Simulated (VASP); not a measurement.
# BTe2AsW (an interface model) in VASP: single point with PBEsol

Aim: the single point of BTe2AsW (an interface model) with PBEsol.

All numbers are computed with VASP 6.6.1; they aren't measurements. Logs are shortened: lines on timing, memory, paths and dates and some standing lists are left out, and cuts for length are marked.

## 1. The cell of the first run

The cell holds layers of an interface, 5 atoms: a = 3.429 Å, b = 3.429 Å, c = 22.240 Å, α = 90.00°, β = 90.00°, γ = 120.00°.

## 2. Single point, PBEsol

File INCAR:

```
PREC     = Accurate       # precision mode
ENCUT    = 420            # plane-wave cutoff, eV
EDIFF    = 1E-6           # SCF threshold, eV
ISMEAR   = 0              # smearing method
SIGMA    = 0.04           # smearing width, eV
LREAL    = False          # projectors in reciprocal space
LASPH    = True           # aspherical terms in the spheres
NELM     = 120            # most SCF steps
ALGO     = Normal         # electronic algorithm
ISIF     = 2              # what is computed and relaxed
LWAVE    = False          # write WAVECAR
LCHARG   = True           # write CHGCAR
LDIPOL   = True         
IDIPOL   = 3            
DIPOL    = 0.5 0.5 0.517
GGA      = PS             # functional
LELF     = True           # ELF
LVHAR    = True         
LVACPOTAV= True         
NBANDS   = 25             # bands
GGA_COMPAT= False        
NELMDL   = -8
```

File KPOINTS:

```
regular mesh
0
Gamma
  12 12 1
```

File POSCAR:

```
BTe2AsW
1.0
    3.4286978099      0.0000000000      0.0000000000
   -1.7143489050      2.9693394053      0.0000000000
    0.0000000000      0.0000000000     22.2400000000
Te W B As
2 1 1 1
Direct
    0.6666666667      0.3333333333      0.3365669412
    0.6666666667      0.3333333333      0.5020217410
    0.3333333333      0.6666666667      0.4192377451
    0.3333333333      0.6666666667      0.6632155369
    0.0000000000      0.0000000000      0.6616918487
```

Potentials or basis: VASP PAW PBE potentials, release 64 (Te, W_sv, B, As).

On the command line:

```bash
> cat potpaw_PBE.64/Te/POTCAR potpaw_PBE.64/W_sv/POTCAR potpaw_PBE.64/B/POTCAR potpaw_PBE.64/As/POTCAR > POTCAR
> mpirun -np 1 vasp_std > vasp.out
```

OUTCAR:

```text
PREC = Accurate
   ENCUT = 420
   EDIFF = 1E-6
   ISMEAR = 0
   LREAL = False
   LASPH = True
   NELM = 120
   ISIF = 2
   GGA = PS
   NELMDL = -8

 ion  position               nearest neighbor table
   1  0.667  0.333  0.337-   3 2.70   3 2.70   3 2.70   2 3.68
   2  0.667  0.333  0.502-   3 2.70   3 2.70   3 2.70   1 3.68
   3  0.333  0.667  0.419-   1 2.70   1 2.70   1 2.70   2 2.70   2 2.70   2 2.70
   4  0.333  0.667  0.663-   5 1.98   5 1.98   5 1.98
   5  0.000  0.000  0.662-   4 1.98   4 1.98   4 1.98

  LATTYP: Found a hexagonal cell.
 ALAT       =     3.4286978099
 C/A-ratio  =     6.4864275690

  Lattice vectors:

 A1 = (   3.4286978099,   0.0000000000,   0.0000000000)
 A2 = (  -1.7143489050,   2.9693394053,   0.0000000000)
 A3 = (   0.0000000000,   0.0000000000,  22.2400000000)

Analysis of symmetry for initial positions (statically):
=====================================================================
 Subroutine PRICEL returns:
 Original cell was already a primitive cell.

 Routine SETGRP: Setting up the symmetry group for a
 hexagonal supercell.

 Subroutine GETGRP returns: Found  6 space group operations
 (whereof  6 operations were pure point group operations)
 out of a pool of 24 trial point group operations.

The static configuration has the point symmetry C_3v.

Analysis of symmetry for dynamics (positions and initial velocities):
=====================================================================
 Subroutine PRICEL returns:
 Original cell was already a primitive cell.

 Routine SETGRP: Setting up the symmetry group for a
 hexagonal supercell.

 Subroutine GETGRP returns: Found  6 space group operations
 (whereof  6 operations were pure point group operations)
 out of a pool of 24 trial point group operations.

The dynamic configuration has the point symmetry C_3v.

 Subroutine INISYM returns: Found  6 space group operations
 (whereof  6 operations are pure point group operations),
 and found     1 'primitive' translations

----------------------------------------------------------------------------------------

                                     Primitive cell

  volume of cell :     226.4247

  direct lattice vectors                    reciprocal lattice vectors
     3.428697810  0.000000000  0.000000000     0.291655916  0.168387622  0.000000000
    -1.714348905  2.969339405  0.000000000     0.000000000  0.336775243  0.000000000
     0.000000000  0.000000000 22.240000000     0.000000000  0.000000000  0.044964029

  length of vectors
     3.428697810  3.428697810 22.240000000     0.336775243  0.336775243  0.044964029

  position of ions in fractional coordinates (direct lattice)
     0.666666667  0.333333333  0.336566941
     0.666666667  0.333333333  0.502021741
     0.333333333  0.666666667  0.419237745
     0.333333333  0.666666667  0.663215537
     0.000000000  0.000000000  0.661691849

  ion indices of the primitive-cell ions
   primitive index   ion index
                 1           1
                 2           2
                 3           3
                 4           4
                 5           5

----------------------------------------------------------------------------------------

 KPOINTS: regular mesh

Automatic generation of k-mesh.
 Grid dimensions read from file:
 generate k-points for:   12   12    1

 Generating k-lattice:

  Cartesian coordinates                     Fractional coordinates (reciprocal lattice)
     0.024304660  0.014032302  0.000000000     0.083333333  0.000000000  0.000000000
     0.000000000  0.028064604  0.000000000     0.000000000  0.083333333  0.000000000
     0.000000000  0.000000000  0.044964029     0.000000000  0.000000000  1.000000000

  Length of vectors
     0.028064604  0.028064604  0.044964029

  Shift w.r.t. Gamma in fractional coordinates (k-lattice)
     0.000000000  0.000000000  0.000000000

 Subroutine IBZKPT returns following result:
 ===========================================

 Found     19 irreducible k-points:

 Following reciprocal coordinates:
            Coordinates               Weight
  0.000000  0.000000  0.000000      1.000000
  0.083333  0.000000  0.000000      6.000000
  0.166667  0.000000  0.000000      6.000000
  0.250000 -0.000000  0.000000      6.000000
  0.333333  0.000000  0.000000      6.000000
  0.416667  0.000000  0.000000      6.000000
[... 11 lines left out ...]
  0.333333  0.250000  0.000000     12.000000
  0.333333  0.333333  0.000000      2.000000
   k-points           NKPTS =     19   k-points in BZ     NKDIM =     19   number of bands    NBANDS=     25
   number of dos      NEDOS =    301   number of ions     NIONS =      5
   total plane-waves  NPLWV =  86400
   dimension x,y,z NGX =    24 NGY =   24 NGZ =  150
   dimension x,y,z NGXF=    48 NGYF=   48 NGZF=  300
   ions per type =               2   1   1   1
   NGX,Y,Z   is equivalent  to a cutoff of  11.64, 11.64, 11.21 a.u.
   NGXF,Y,Z  is equivalent  to a cutoff of  23.27, 23.27, 22.43 a.u.
 SYSTEM =  unknown system
   PREC   = accura    normal or accurate (medium, high low for compatibility)
   ISTART =      0    job   : 0-new  1-cont  2-samecut
   ICHARG =      2    charge: 1-file 2-atom 10-const
   ISPIN  =      1    spin polarized calculation?
   LNONCOLLINEAR =      F non collinear calculations
   LSORBIT =      F    spin-orbit coupling
   LASPH  =      T    aspherical Exc in radial PAW
   ENCUT  =  420.0 eV  30.87 Ry    5.56 a.u.   5.73  5.73 37.16*2*pi/ulx,y,z
   NELM   =    120;   NELMIN=  2; NELMDL= -8     # of ELM steps
   EDIFF  = 0.1E-05   stopping-criterion for ELM
   LREAL  =      F    real-space projection
   EDIFFG = 0.1E-04   stopping-criterion for IOM
   NSW    =      0    number of steps for IOM
   IBRION =     -1    ionic relax: 0-MD 1-quasi-New 2-CG
   NFREE  =      0    steps in history (QN), initial steepest desc. (CG)
   ISIF   =      2    stress and relaxation
   ISYM   =      2    0-nonsym 1-usesym 2-fastsym
   POTIM  = 0.5000    time-step for ionic-motion
   TEBEG  =    0.0;   TEEND  =   0.0 temperature during run
   PSTRESS=    0.0 pullay stress
   NELECT =      34.0000    total number of electrons
   NUPDOWN=      -1.0000    fix difference up-down
   EMIN   =  10.00;   EMAX   =-10.00  energy-range for DOS
   EFERMI =   0.00;   METHOD = LEGACY
   ISMEAR =     0;   SIGMA  =   0.04  broadening in eV -4-tet -1-fermi 0-gaus
   EFERMI_NEDOS =   21; number of points for ismear=-14 and -15
   IALGO  =     38    algorithm
   IMIX   =      4    mixing-type and parameters
     AMIX     =   0.40;   BMIX     =  1.00
     AMIX_MAG =   1.60;   BMIX_MAG =  1.00
  volume/ion in A,a.u.               =      45.28       305.60
  Fermi-wavevector in a.u.,A,eV,Ry     =   0.870148  1.644342 10.301757  0.757158
  Thomas-Fermi vector in A             =   1.989072
   LORBIT       =      0    0 simple, 1 ext, 2 COOP (PROOUT), +10 PAW based schemes
   GGA     = PS    functional components
   LHFCALC =     F    Hartree Fock is set to
   AEXX    =    0.0000 exact exchange contribution
   IVDW    =     0    specifies the selected vdW correction
   LEPSILON=     F    determine dielectric tensor
   LRPA    =     F    only Hartree local field effects (RPA)
 non-spin polarized calculation
 Gauss-broadening in eV      SIGMA  =   0.04
  energy-cutoff  :      420.00
  volume of cell :      226.42
 maximum number of plane-waves:      4442
 NGX is ok and might be reduce to    24
   NGX = 11   NGY = 11   NGZ = 75

 dipolmoment           0.000000      0.000000      0.017536 electrons x Angstroem

 number of electron      34.0000000 magnetization

 dipolmoment           0.000000      0.000000     -0.004253 electrons x Angstroem

 Free energy of the ion-electron system (eV)
  ---------------------------------------------------
  ext. energy  EPLUGINS =         0.00000000
  ---------------------------------------------------
  free energy    TOTEN  =       -32.29192729 eV

  energy without entropy =      -32.29192228  energy(sigma->0) =      -32.29192479

 E-fermi :   0.9258     XC(G=0):  -5.4162

 val. band max:        0.8378775199   @ k =   0.3333   0.3333   0.0000
 cond. band min:       1.0136952238   @ k =   0.3333   0.3333   0.0000
 fundamental gap:      0.1758177039
 Fermi energy:         0.9257863648

 k-point     1 :       0.0000    0.0000    0.0000
  band No.  band energies     occupation
      1     -72.9957      2.00000
      2     -37.2821      2.00000
      3     -37.1466      2.00000
      4     -37.1466      2.00000
      5     -13.3326      2.00000
      6     -12.6569      2.00000
[... 17 lines left out ...]
     24       4.9832      0.00000
     25       4.9885      0.00000

 k-point     2 :       0.0833    0.0000    0.0000
  band No.  band energies     occupation
      1     -72.9953      2.00000
      2     -37.2801      2.00000
      3     -37.1566      2.00000
      4     -37.1490      2.00000
      5     -13.2392      2.00000
      6     -12.5429      2.00000
[... 17 lines left out ...]
     24       5.1436      0.00000
     25       5.3735      0.00000

 k-point     3 :       0.1667    0.0000    0.0000
  band No.  band energies     occupation
      1     -72.9943      2.00000
      2     -37.2746      2.00000
      3     -37.1837      2.00000
      4     -37.1554      2.00000
      5     -12.9625      2.00000
      6     -12.2097      2.00000
[... 412 lines left out ...]
 k-point    18 :       0.3333    0.2500    0.0000
  band No.  band energies     occupation
      1     -72.9896      2.00000
      2     -37.2681      2.00000
      3     -37.2493      2.00000
      4     -37.2240      2.00000
      5     -10.7275      2.00000
      6      -9.8620      2.00000
[... 17 lines left out ...]
     24       5.9671      0.00000
     25       6.5012      0.00000

 k-point    19 :       0.3333    0.3333    0.0000
  band No.  band energies     occupation
      1     -72.9894      2.00000
      2     -37.2565      2.00000
      3     -37.2483      2.00000
      4     -37.2417      2.00000
      5     -10.5587      2.00000
      6      -9.7238      2.00000
[... 17 lines left out ...]
     24       5.9495      0.00000
     25       6.8081      0.00000

------------------------ aborting loop because EDIFF is reached ----------------------------------------

  FORCE on cell =-STRESS in cart. coord.  units (eV):
  Direction    XX          YY          ZZ          XY          YZ          ZX
  --------------------------------------------------------------------------------------
  -------------------------------------------------------------------------------------
  Total       -0.1106760     -0.1106760      0.1297005      0.0000000      0.0000000      0.0000000
  in kB       -0.7831417     -0.7831417      0.9177586      0.0000000      0.0000000      0.0000000
  external PRESSURE =      -0.2161749 kB  Pullay stress =       0.0000000 kB

 VOLUME and BASIS-vectors are now :
 -----------------------------------------------------------------------------
  energy-cutoff  :      420.00
  volume of cell :      226.42
      direct lattice vectors                 reciprocal lattice vectors
     3.428697810  0.000000000  0.000000000     0.291655916  0.168387622  0.000000000
    -1.714348905  2.969339405  0.000000000     0.000000000  0.336775243  0.000000000
     0.000000000  0.000000000 22.240000000     0.000000000  0.000000000  0.044964029

 POSITION                                       TOTAL-FORCE (eV/Angst)
 -----------------------------------------------------------------------------------
      1.71435      0.98978      7.48525         0.000000      0.000000     -0.038574
      1.71435      0.98978     11.16496        -0.000000     -0.000000      0.036138
     -0.00000      1.97956      9.32385        -0.000000      0.000000     -0.000054
     -0.00000      1.97956     14.74991         0.000000     -0.000000      0.005111
      0.00000      0.00000     14.71603         0.000000      0.000000     -0.002621
 -----------------------------------------------------------------------------------
    total drift:                               -0.000001      0.000000     -0.000400

  FREE ENERGIE OF THE ION-ELECTRON SYSTEM (eV)
  ---------------------------------------------------
  free  energy   TOTEN  =       -32.2919272897 eV

  energy  without entropy=      -32.2919222830  energy(sigma->0) =      -32.29192479

 vacuum level on the upper side and lower side of the slab         5.388         5.464
```

Wall time 2.6 min (1 thread of Intel Xeon 8481C, shared host); peak memory 0.33 GiB.

What came out:

| Quantity | Value |
| --- | --- |
| Free energy | -32.2919 eV |
| Largest force | 0.039 eV/Å |
| Band gap on the k mesh | 0.18 eV |

Forces on the atoms (eV/Å):
```
Te   0.000  0.000 -0.039
Te   0.000  0.000  0.036
W    0.000  0.000  0.000
B    0.000  0.000  0.005
As   0.000  0.000 -0.003
```

Caveat: the PAW data sets were made with another functional, which shifts forces and pressure a little; spin-orbit coupling is left out, which moves the levels of the heavy elements.
